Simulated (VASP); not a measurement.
## Au: single point with PBE

Crystal: Au.

```xyz
1
Lattice="0.0000 2.0581 2.0581 2.0581 0.0000 2.0581 2.0581 2.0581 0.0000" Properties=species:S:1:pos:R:3 pbc="T T T"
Au    0.0000    0.0000    0.0000
```

```
Program             : VASP 6.6.1
Task                : single point
Functional          : PBE
Potentials or basis : VASP PAW PBE potentials, release 64 (Au)
Cutoff              : 500 eV
k mesh              : 18 × 18 × 18
Occupations         : gaussian, width 0.1 eV
Spin                : no spin polarisation
```

```json
{"Pressure": "4.4 GPa", "Band gap on the k mesh": "zero (an odd number of electrons rules out a gap without spin polarisation)"}
```

Levels at points of the mesh, in eV from the Fermi level:
| k point | band 4 | band 5 | band 6 | band 7 | band 8 | band 9 |
| --- | --- | --- | --- | --- | --- | --- |
| (0.00, 0.00, 0.00) | -4.54 | -3.08 | -3.08 | 14.58 | 18.45 | 18.45 |
| (0.50, 0.00, 0.00) | -1.93 | -1.93 | -0.82 | 2.98 | 14.03 | 16.99 |
| (0.50, 0.50, 0.00) | -1.62 | -1.62 | 1.12 | 5.62 | 9.98 | 9.98 |

Wall time 43 s on 1 thread of Intel Xeon 8481C, on a shared host, peak memory 0.17 GiB.

Caveat: the cell stands under pressure; spin-orbit coupling is left out, which moves the levels of the heavy elements.
